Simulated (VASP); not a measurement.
Crystal: P.

```
P
1.0
     1.62547   -5.39118    0.00000
     1.62547    5.39118    0.00000
     0.00000    0.00000    4.48223
P
4
Cartesian
  1.6255 -4.3576 2.6392
  1.6255 4.3576 1.8430
  1.6255 -1.0336 0.3981
  1.6255 1.0336 4.0841
```

Program: VASP 6.6.1. Alike in all runs: task single point; potentials or basis VASP PAW PBE potentials, release 64 (P); cell as given; k mesh 8 × 8 × 6; cutoff (eV) 520.

Question: Order these runs on this cell by their pressure, lowest first.
A. level PBEsol; spin collinear; smearing gaussian 0.1 eV
B. level PBEsol+D3(BJ); spin off; smearing fermi-dirac 0.05 eV
C. level revPBE; spin off; smearing fermi-dirac 0.05 eV

Answer: B (0.2 GPa), A (2.6 GPa), C (6.3 GPa).

Caveats: the PAW data sets were made with another functional, which shifts forces and pressure a little; the cell stands under pressure (at least some runs).

Run times: 3 timed runs behind this (inputs of 4 atoms) needed 92 s to 3.3 min of wall time each, on one MPI rank of Intel Xeon 6975P-C (Granite Rapids) or Intel Xeon Platinum 8375C (Ice Lake). The hosts were shared with other jobs, which can slow a run.
